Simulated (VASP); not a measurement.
Here is a VASP 6.6.1 calculation.

File INCAR:

```
SYSTEM = Ir12CO
ALGO = Normal ; DIPOL = 0.5 0.5 0.299
EDIFF = 1E-6 ; ENCUT = 520
GGA = PE ; IDIPOL = 3
ISIF = 2 ; ISMEAR = 0
IVDW = 12 ; LASPH = .True.
LCHARG = .False. ; LDIPOL = .True.
LREAL = .False. ; LWAVE = .False.
NBANDS = 72 ; NELM = 80
PREC = Accurate ; SIGMA = 0.1
```

KPOINTS

```
k-points
0
Gamma
  6 6 1
  0 0 0
```

The input POSCAR:

```
Ir12CO
1.0
    5.4309029927      0.0000000000      0.0000000000
   -2.7154514963      4.7032999572      0.0000000000
    0.0000000000      0.0000000000     23.3903533333
Ir O C
12 1 1
Direct
    0.3333333333      0.1666666667      0.1710106702
    0.3333333333      0.6666666667      0.1710106702
    0.8333333333      0.1666666667      0.1710106702
    0.8333333333      0.6666666667      0.1710106702
    0.1666666667      0.3333333333      0.2637950696
    0.1666666667      0.8333333333      0.2637950696
    0.6666666667      0.3333333333      0.2637950696
    0.6666666667      0.8333333333      0.2637950696
    0.0000000000      0.0000000000      0.3565723533
    0.0000000000      0.5000000000      0.3565723533
    0.5000000000      0.0000000000      0.3565723533
    0.5000000000      0.5000000000      0.3565723533
    0.0000000000      0.0000000000      0.4848303560
    0.0000000000      0.0000000000      0.5339959237
```

Potentials or basis: VASP PAW PBE potentials, release 64 (Ir, O, C).

Run with:

```console
$ cat potpaw_PBE.64/Ir/POTCAR potpaw_PBE.64/O/POTCAR potpaw_PBE.64/C/POTCAR > POTCAR
$ mpirun -np 1 vasp_std > vasp.out
```

Problem. Estimate the band gap on the k mesh.

Solution. Zero (bands 59 and 60 overlap by 1.17 eV).

Problem. Estimate the largest force.

Solution. 0.810 eV/Å.

Problem. Predict the dispersion energy per atom.

Solution. -0.429 eV.

Forces on the atoms (eV/Å):
```
Ir   0.000  0.000 -0.035
Ir   0.000  0.000 -0.032
Ir   0.000  0.000 -0.035
Ir   0.000  0.000 -0.035
Ir   0.000  0.010 -0.022
Ir   0.009 -0.005 -0.022
Ir   0.000  0.000  0.009
Ir  -0.009 -0.005 -0.022
Ir   0.000  0.000 -0.032
Ir  -0.013 -0.008  0.029
Ir   0.000  0.016  0.029
Ir   0.013 -0.008  0.029
O    0.000  0.000  0.810
C    0.000  0.000 -0.672
```

Caveat: spin-orbit coupling is left out, which moves the levels of the heavy elements.

The PBE+D3(BJ) single point behind this (14 atoms in its input) took 8.7 min of wall time on one MPI rank of Intel Xeon 6975P-C (Granite Rapids). The host was shared with other jobs.
